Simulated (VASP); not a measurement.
# KBr: single point with PBEsol

Crystal: KBr.

```
K Br
1.0
     0.00000    6.60488    6.60488
     6.60488    0.00000    6.60488
     6.60488    6.60488    0.00000
K Br
8 8
Direct
  0.00473 0.98979 0.00650
  0.01183 0.00522 0.49002
  0.00708 0.50322 0.99388
  0.98782 0.49827 0.51336
  0.51095 0.98961 0.00489
  0.51082 0.00080 0.49350
  0.49048 0.50019 0.00537
  0.49426 0.49326 0.51127
  0.25012 0.25193 0.24018
  0.25611 0.24699 0.74323
  0.25047 0.74751 0.25089
  0.24971 0.74671 0.75479
  0.74075 0.26066 0.25304
  0.75118 0.24858 0.74936
  0.74570 0.75326 0.24733
  0.74717 0.75397 0.75198
```

```yaml
Program: VASP 6.6.1
Task: single point
Functional: PBEsol
Potentials_or_basis: VASP PAW PBE potentials, release 64 (K_sv, Br)
Cutoff: 520 eV
k_mesh: 2 × 2 × 2
Occupations: fermi-dirac, width 0.02 eV
Spin: no spin polarisation
Dipole_correction: no
Further_INCAR_settings: LREAL = Auto; ALGO = Normal; EDIFF = 1e-07; NBANDS = 78
```

```yaml
Pressure: -0.2 GPa
Largest_force: 0.188 eV/Å
Band_gap_on_the_k_mesh: 4.27 eV
```

Forces in eV/Å, atoms in the order of the input:
```
K    0.072 -0.093  0.078
K    0.044 -0.027 -0.135
K   -0.005 -0.059 -0.132
K   -0.081 -0.008  0.105
K    0.020 -0.187 -0.007
K    0.053 -0.047 -0.081
K   -0.044  0.064  0.095
K   -0.017 -0.038  0.104
Br   0.064  0.099  0.000
Br   0.069  0.024 -0.108
Br   0.047  0.029 -0.043
Br  -0.009 -0.061  0.102
Br  -0.136  0.052  0.059
Br   0.009  0.061 -0.035
Br  -0.007  0.176 -0.025
Br  -0.078  0.017  0.023
```

Levels at points of the mesh, in eV from the valence-band top:
| k point | band 61 | band 62 | band 63 | band 64 | band 65 | band 66 | band 67 | band 68 |
| --- | --- | --- | --- | --- | --- | --- | --- | --- |
| (0.00, 0.00, 0.00) | -0.26 | -0.01 | 0.00 | 0.00 | 4.27 | 5.75 | 5.75 | 5.75 |
| (0.50, 0.00, 0.00) | -0.19 | -0.18 | -0.16 | -0.15 | 5.52 | 5.54 | 6.48 | 6.51 |
| (0.00, 0.50, 0.00) | -0.21 | -0.18 | -0.16 | -0.14 | 5.52 | 5.53 | 6.48 | 6.50 |
| (0.00, 0.00, 0.50) | -0.19 | -0.18 | -0.17 | -0.17 | 5.52 | 5.53 | 6.49 | 6.50 |
| (0.50, 0.50, 0.50) | -0.22 | -0.21 | -0.15 | -0.14 | 5.51 | 5.54 | 6.48 | 6.49 |
| (0.50, 0.50, 0.00) | -0.17 | -0.16 | -0.16 | -0.16 | 5.74 | 5.75 | 6.39 | 6.44 |
| (0.00, 0.50, 0.50) | -0.18 | -0.17 | -0.16 | -0.15 | 5.74 | 5.76 | 6.41 | 6.43 |
| (0.50, 0.00, 0.50) | -0.17 | -0.17 | -0.16 | -0.15 | 5.74 | 5.75 | 6.41 | 6.43 |

Run time: 7.9 min on 1 thread of AMD EPYC 9R45 96-Core Processor (Zen 5) (shared host), peak memory 0.74 GiB.

Caveat: the atoms stand as in a frame of molecular dynamics; the PAW data sets were made with another functional, which shifts forces and pressure a little. As with any semilocal functional, this PBEsol gap is likely too small.
